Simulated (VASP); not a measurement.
# CaO (Fm-3m) in VASP: single point with r2SCAN

Aim: the single point of CaO with r2SCAN.

Program: VASP 6.6.1. These are calculated values, not measurements. Logs are shortened: lines on timing, memory, paths and dates and some standing lists are left out, and cuts for length are marked.

**1. The cell of the first run**

The structure is cubic, space group Fm-3m (No. 225). The conventional cell has a = 4.795 Å, b = 4.795 Å, c = 4.795 Å, α = 90.00°, β = 90.00°, γ = 90.00°. Within 3.2 Å of Ca (site symmetry m-3m) lie 6 O at 2.40 Å. O (site symmetry m-3m) has 6 Ca at 2.40 Å within 3.2 Å.

**2. Single point, r2SCAN**

Input file POSCAR:

```
CaO
1.0
    0.0000000000      2.3976771394      2.3976771394
    2.3976771394      0.0000000000      2.3976771394
    2.3976771394      2.3976771394      0.0000000000
Ca O
1 1
Direct
    0.0000000000      0.0000000000      0.0000000000
    0.5000000000      0.5000000000      0.5000000000
```

Input file INCAR.step1:

```
SYSTEM = CaO
ALGO = Normal
EDIFF = 1E-5
ENCUT = 660
GGA = PE
GGA_COMPAT = .FALSE.
ISMEAR = 0
LASPH = .TRUE.
LCHARG = .FALSE.
LREAL = .FALSE.
LWAVE = .TRUE.
NBANDS = 15
NELM = 120
PREC = Accurate
SIGMA = 0.02
```

Input file INCAR.step2:

```
SYSTEM = CaO
ALGO = Normal
EDIFF = 1E-6
ENCUT = 660
GGA_COMPAT = .FALSE.
ISIF = 2
ISMEAR = 0
ISTART = 1
LASPH = .TRUE.
LCHARG = .FALSE.
LMIXTAU = .TRUE.
LREAL = .FALSE.
LWAVE = .FALSE.
METAGGA = R2SCAN
NBANDS = 15
NELM = 120
PREC = Accurate
SIGMA = 0.02
```

Input file KPOINTS:

```
k-points
0
G
  8 8 8
  0 0 0
```

Potentials or basis: VASP PAW PBE potentials, release 64 (Ca_sv, O).

The run is started by

```bash
> cat potpaw_PBE.64/Ca_sv/POTCAR potpaw_PBE.64/O/POTCAR > POTCAR
> cp INCAR.step1 INCAR
> mpirun -np 1 vasp_std > vasp.out
> cp INCAR.step2 INCAR
> mpirun -np 1 vasp_std > vasp.out
```

OUTCAR:

```text
SYSTEM = CaO
   EDIFF = 1E-6
   ENCUT = 660
   ISIF = 2
   ISMEAR = 0
   ISTART = 1
   LASPH = .TRUE.
   LREAL = .FALSE.
   METAGGA = R2SCAN
   NELM = 120
   PREC = Accurate

 ion  position               nearest neighbor table
   1  0.000  0.000  0.000-   2 2.40   2 2.40   2 2.40   2 2.40   2 2.40   2 2.40
   2  0.500  0.500  0.500-   1 2.40   1 2.40   1 2.40   1 2.40   1 2.40   1 2.40

  LATTYP: Found a face centered cubic cell.
 ALAT       =     4.7953542788

  Lattice vectors:

 A1 = (   0.0000000000,   2.3976771394,   2.3976771394)
 A2 = (   2.3976771394,   0.0000000000,   2.3976771394)
 A3 = (   2.3976771394,   2.3976771394,   0.0000000000)

Analysis of symmetry for initial positions (statically):
=====================================================================
 Subroutine PRICEL returns:
 Original cell was already a primitive cell.

 Routine SETGRP: Setting up the symmetry group for a
 face centered cubic supercell.

 Subroutine GETGRP returns: Found 48 space group operations
 (whereof 48 operations were pure point group operations)
 out of a pool of 48 trial point group operations.

The static configuration has the point symmetry O_h .

Analysis of symmetry for dynamics (positions and initial velocities):
=====================================================================
 Subroutine PRICEL returns:
 Original cell was already a primitive cell.

 Routine SETGRP: Setting up the symmetry group for a
 face centered cubic supercell.

 Subroutine GETGRP returns: Found 48 space group operations
 (whereof 48 operations were pure point group operations)
 out of a pool of 48 trial point group operations.

The dynamic configuration has the point symmetry O_h .

 Subroutine INISYM returns: Found 48 space group operations
 (whereof 48 operations are pure point group operations),
 and found     1 'primitive' translations

----------------------------------------------------------------------------------------

                                     Primitive cell

  volume of cell :      27.5678

  direct lattice vectors                    reciprocal lattice vectors
     0.000000000  2.397677139  2.397677139    -0.208535166  0.208535166  0.208535166
     2.397677139  0.000000000  2.397677139     0.208535166 -0.208535166  0.208535166
     2.397677139  2.397677139  0.000000000     0.208535166  0.208535166 -0.208535166

  length of vectors
     3.390827529  3.390827529  3.390827529     0.361193502  0.361193502  0.361193502

  position of ions in fractional coordinates (direct lattice)
     0.000000000  0.000000000  0.000000000
     0.500000000  0.500000000  0.500000000

  ion indices of the primitive-cell ions
   primitive index   ion index
                 1           1
                 2           2

----------------------------------------------------------------------------------------

 KPOINTS: k-points

Automatic generation of k-mesh.
 Grid dimensions read from file:
 generate k-points for:    8    8    8

 Generating k-lattice:

  Cartesian coordinates                     Fractional coordinates (reciprocal lattice)
    -0.026066896  0.026066896  0.026066896     0.125000000  0.000000000  0.000000000
     0.026066896 -0.026066896  0.026066896     0.000000000  0.125000000  0.000000000
     0.026066896  0.026066896 -0.026066896     0.000000000  0.000000000  0.125000000

  Length of vectors
     0.045149188  0.045149188  0.045149188

  Shift w.r.t. Gamma in fractional coordinates (k-lattice)
     0.000000000  0.000000000  0.000000000

 Subroutine IBZKPT returns following result:
 ===========================================

 Found     29 irreducible k-points:

 Following reciprocal coordinates:
            Coordinates               Weight
  0.000000  0.000000  0.000000      1.000000
  0.125000  0.000000  0.000000      8.000000
  0.250000  0.000000  0.000000      8.000000
  0.375000  0.000000  0.000000      8.000000
  0.500000  0.000000  0.000000      4.000000
  0.125000  0.125000  0.000000      6.000000
[... 16 lines left out ...]
  0.500000  0.250000  0.125000     48.000000
 -0.375000  0.250000  0.125000     24.000000
 [... further k-points ...]
   k-points           NKPTS =     29   k-points in BZ     NKDIM =     29   number of bands    NBANDS=     15
   number of dos      NEDOS =    301   number of ions     NIONS =      2
   total plane-waves  NPLWV =  21952
   dimension x,y,z NGX =    28 NGY =   28 NGZ =   28
   dimension x,y,z NGXF=    56 NGYF=   56 NGZF=   56
   ions per type =               1   1
   NGX,Y,Z   is equivalent  to a cutoff of  13.73, 13.73, 13.73 a.u.
   NGXF,Y,Z  is equivalent  to a cutoff of  27.46, 27.46, 27.46 a.u.
 SYSTEM =  CaO
   PREC   = accura    normal or accurate (medium, high low for compatibility)
   ISTART =      1    job   : 0-new  1-cont  2-samecut
   ICHARG =      0    charge: 1-file 2-atom 10-const
   ISPIN  =      1    spin polarized calculation?
   LNONCOLLINEAR =      F non collinear calculations
   LSORBIT =      F    spin-orbit coupling
   LASPH  =      T    aspherical Exc in radial PAW
   ENCUT  =  660.0 eV  48.51 Ry    6.96 a.u.   7.10  7.10  7.10*2*pi/ulx,y,z
   NELM   =    120;   NELMIN=  2; NELMDL=  0     # of ELM steps
   EDIFF  = 0.1E-05   stopping-criterion for ELM
   LREAL  =      F    real-space projection
[... 7 lines left out ...]
   TEBEG  =    0.0;   TEEND  =   0.0 temperature during run
   PSTRESS=    0.0 pullay stress
   NELECT =      16.0000    total number of electrons
   NUPDOWN=      -1.0000    fix difference up-down
   EMIN   =  10.00;   EMAX   =-10.00  energy-range for DOS
   EFERMI =   0.00;   METHOD = LEGACY
   ISMEAR =     0;   SIGMA  =   0.02  broadening in eV -4-tet -1-fermi 0-gaus
   EFERMI_NEDOS =   21; number of points for ismear=-14 and -15
   IALGO  =     38    algorithm
   IMIX   =      4    mixing-type and parameters
     AMIX     =   0.40;   BMIX     =  1.00
     AMIX_MAG =   1.60;   BMIX_MAG =  1.00
  volume/ion in A,a.u.               =      13.78        93.02
  Fermi-wavevector in a.u.,A,eV,Ry     =   1.365570  2.580554 25.371910  1.864783
  Thomas-Fermi vector in A             =   2.491787
   LORBIT       =      0    0 simple, 1 ext, 2 COOP (PROOUT), +10 PAW based schemes
   METAGGA = R2SCAN    functional components
   LHFCALC =     F    Hartree Fock is set to
   AEXX    =    0.0000 exact exchange contribution
   IVDW    =     0    specifies the selected vdW correction
   LEPSILON=     F    determine dielectric tensor
   LRPA    =     F    only Hartree local field effects (RPA)
 non-spin polarized calculation
 Gauss-broadening in eV      SIGMA  =   0.02
  energy-cutoff  :      660.00
  volume of cell :       27.57
 maximum number of plane-waves:      1072
   NGX = 15   NGY = 15   NGZ = 15

 number of electron      15.9999997 magnetization

 Free energy of the ion-electron system (eV)
  ---------------------------------------------------
  ext. energy  EPLUGINS =         0.00000000
  ---------------------------------------------------
  free energy    TOTEN  =       -19.45861939 eV

  energy without entropy =      -19.45861939  energy(sigma->0) =      -19.45861939

 E-fermi :   2.2173     XC(G=0): -11.1103

 val. band max:        2.0512268182   @ k =   0.0000   0.0000   0.0000
 cond. band min:       6.2404136538   @ k =   0.5000   0.5000   0.0000
 fundamental gap:      4.1891868355
 Fermi energy:         2.2173070652

 k-point     1 :       0.0000    0.0000    0.0000
  band No.  band energies     occupation
      1     -36.9740      2.00000
      2     -16.8611      2.00000
      3     -16.8611      2.00000
      4     -16.8611      2.00000
      5     -14.4351      2.00000
      6       2.0512      2.00000
      7       2.0512      2.00000
      8       2.0512      2.00000
      9       7.5387      0.00000
     10       8.9238      0.00000
     11       8.9238      0.00000
     12       8.9238      0.00000
     13      10.5310      0.00000
     14      10.5310      0.00000
     15      17.8712      0.00000

 k-point     2 :       0.1250    0.0000    0.0000
  band No.  band energies     occupation
      1     -36.9588      2.00000
      2     -17.1101      2.00000
      3     -16.8687      2.00000
      4     -16.8687      2.00000
      5     -14.1771      2.00000
      6       1.5353      2.00000
      7       1.8415      2.00000
      8       1.8415      2.00000
      9       8.2201      0.00000
     10       8.8795      0.00000
     11       9.1970      0.00000
     12       9.1970      0.00000
     13      10.9082      0.00000
     14      10.9082      0.00000
     15      18.4793      0.00000

 k-point     3 :       0.2500    0.0000    0.0000
  band No.  band energies     occupation
      1     -36.9219      2.00000
      2     -17.5829      2.00000
      3     -16.8869      2.00000
      4     -16.8869      2.00000
      5     -13.6810      2.00000
      6       0.5422      2.00000
      7       1.3885      2.00000
      8       1.3885      2.00000
      9       8.9541      0.00000
     10       9.6995      0.00000
     11       9.9153      0.00000
     12       9.9153      0.00000
     13      11.8200      0.00000
     14      11.8200      0.00000
     15      18.8820      0.00000
[... 343 lines left out ...]
 k-point    23 :       0.5000    0.2500    0.1250
  band No.  band energies     occupation
      1     -36.8655      2.00000
      2     -17.7811      2.00000
      3     -17.0872      2.00000
      4     -16.9610      2.00000
      5     -13.4929      2.00000
      6       0.0641      2.00000
      7       0.9765      2.00000
      8       1.2172      2.00000
      9       8.5519      0.00000
     10      10.2728      0.00000
     11      11.2452      0.00000
     12      11.3917      0.00000
     13      12.7869      0.00000
     14      14.0421      0.00000
     15      17.9162      0.00000

 k-point    24 :      -0.3750    0.2500    0.1250
  band No.  band energies     occupation
      1     -36.8533      2.00000
      2     -17.8461      2.00000
      3     -17.1015      2.00000
      4     -16.9876      2.00000
      5     -13.4358      2.00000
      6       0.0158      2.00000
      7       0.9266      2.00000
      8       0.9894      2.00000
      9       9.4611      0.00000
     10       9.5503      0.00000
     11      11.5463      0.00000
     12      11.7778      0.00000
     13      13.0844      0.00000
     14      14.8549      0.00000
     15      17.0206      0.00000

 [... further k-points ...]

------------------------ aborting loop because EDIFF is reached ----------------------------------------

  FORCE on cell =-STRESS in cart. coord.  units (eV):
  Direction    XX          YY          ZZ          XY          YZ          ZX
  --------------------------------------------------------------------------------------
  -------------------------------------------------------------------------------------
  Total        0.1476338      0.1476338      0.1476338      0.0000000     -0.0000000     -0.0000000
  in kB        8.5801394      8.5801394      8.5801394      0.0000000     -0.0000000     -0.0000000
  external PRESSURE =       8.5801394 kB  Pullay stress =       0.0000000 kB

 VOLUME and BASIS-vectors are now :
 -----------------------------------------------------------------------------
  energy-cutoff  :      660.00
  volume of cell :       27.57
      direct lattice vectors                 reciprocal lattice vectors
     0.000000000  2.397677139  2.397677139    -0.208535166  0.208535166  0.208535166
     2.397677139  0.000000000  2.397677139     0.208535166 -0.208535166  0.208535166
     2.397677139  2.397677139  0.000000000     0.208535166  0.208535166 -0.208535166

 POSITION                                       TOTAL-FORCE (eV/Angst)
 -----------------------------------------------------------------------------------
      0.00000      0.00000      0.00000        -0.000000     -0.000000      0.000000
      2.39768      2.39768      2.39768         0.000000      0.000000     -0.000000
 -----------------------------------------------------------------------------------
    total drift:                                0.000000      0.000000      0.000000

  FREE ENERGIE OF THE ION-ELECTRON SYSTEM (eV)
  ---------------------------------------------------
  free  energy   TOTEN  =       -19.4586193898 eV

  energy  without entropy=      -19.4586193898  energy(sigma->0) =      -19.45861939
```

It took 55 s on 1 thread of Intel Xeon 8481C, shared host; peak memory 0.17 GiB.

What came out:

```yaml
Free_energy: -19.4586 eV
Pressure: 0.9 GPa
Band_gap_on_the_k_mesh: 4.19 eV (least direct gap 4.56 eV)
```

Levels at points of the mesh, in eV from the valence-band top:
| k point | band 6 | band 7 | band 8 | band 9 | band 10 | band 11 |
| --- | --- | --- | --- | --- | --- | --- |
| (0.00, 0.00, 0.00) | 0.00 | 0.00 | 0.00 | 5.49 | 6.87 | 6.87 |
| (0.50, 0.00, 0.00) | -2.62 | -1.21 | -1.21 | 7.73 | 9.09 | 9.09 |
| (0.50, 0.50, 0.00) | -1.29 | -0.37 | -0.37 | 4.19 | 8.82 | 9.67 |

Caveat: the PAW data sets were made with another functional, which shifts forces and pressure a little.
